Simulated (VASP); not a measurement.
Input of a VASP 6.6.1 run:

INCAR

```
PREC     = Accurate       # precision mode
ENCUT    = 500            # plane-wave cutoff, eV
EDIFF    = 1E-6           # SCF threshold, eV
ISMEAR   = 0              # smearing method
SIGMA    = 0.1            # smearing width, eV
LREAL    = False          # projectors in reciprocal space
LASPH    = True           # aspherical terms in the spheres
NELM     = 120            # most SCF steps
ALGO     = Normal         # electronic algorithm
ISIF     = 2              # what is computed and relaxed
LWAVE    = False          # write WAVECAR
LCHARG   = True           # write CHGCAR
GGA      = PE             # functional
LELF     = True           # ELF
LVHAR    = True         
NBANDS   = 16             # bands
GGA_COMPAT= False
```

Contents of KPOINTS:

```
regular mesh
0
Gamma
  15 15 12
```

The input POSCAR:

```
ZrB2
1.0
    3.1710294090      0.0000000000      0.0000000000
   -1.5855147045      2.7461920243      0.0000000000
    0.0000000000      0.0000000000      3.5423365532
Zr B
1 2
Direct
    0.0000000000      0.0000000000      0.0000000000
    0.3333333333      0.6666666667      0.5000000000
    0.6666666667      0.3333333333      0.5000000000
```

Potentials or basis: VASP PAW PBE potentials, release 64 (Zr_sv, B).

Command:

```console
$ cat potpaw_PBE.64/Zr_sv/POTCAR potpaw_PBE.64/B/POTCAR > POTCAR
$ mpirun -np 1 vasp_std > vasp.out
```

(1) What does it give for the band gap on the k mesh?

(2) Predict the pressure.

Answers

(1) zero (bands 9 and 10 overlap by 1.01 eV).

(2) 0.2 GPa.

Cost: the PBE single point behind this (3 atoms in its input) took 1.8 min on one MPI rank of Intel Xeon 8481C. The host was shared with other jobs, which can slow a run.
